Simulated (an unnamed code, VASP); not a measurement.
One calculation of BaS, two programs

```
Ba S
1.0
     0.00000    3.19375    3.19375
     3.19375    0.00000    3.19375
     3.19375    3.19375    0.00000
Ba S
1 1
Direct
  0.50000 0.50000 0.50000
  0.00000 0.00000 0.00000
```

Alike in both runs: task single point; functional PBE-based screened hybrid with a share of 0.35 of exact exchange and HFSCREEN = 0.5; k mesh 4 × 4 × 4; occupations gaussian, width 0.05 eV; no spin polarisation.

|  | VASP | unnamed code |
| --- | --- | --- |
| version | VASP 6.6.1 | unnamed code |
| potentials or method | VASP PAW PBE potentials, release 64 (Ba_sv, S) | scalar-relativistic, plane waves, PAW |
| plane-wave cutoff (eV) | 520 | 420 |
| valence electrons in the cell | 16 | 16 |

|  | VASP | unnamed code | unnamed code less VASP |
| --- | --- | --- | --- |
| gap on the k mesh at the Fermi level (eV) | 2.69 | 2.78 | +0.089 |
| least direct gap on the mesh (eV) | 2.83 | 2.90 | +0.063 |
| pressure (GPa) | 1.0 | 0.5 | -0.53 |

VASP's potentials were made for PBE, not for PBE-based screened hybrid. The unnamed code's warnings: stress exchange threshold loose, stress scf threshold loose.

The k mesh is coarse, so the values compare programs but aren't converged. Neither program's run includes spin-orbit coupling.

How long it took:

- unnamed code: 8 s of wall time on 4 threads of an Arm Neoverse V1, started by `dft run input.yaml --threads 4 --pin off --max-ram 8192MiB --backend cpu --events-out ev --progress --plain --runs-dir out`.

Each time is that of a single run on a host shared with other jobs, which can slow it. A run may also have computed things that aren't shown. The unnamed code was a development build. These times show the scale of the cost.
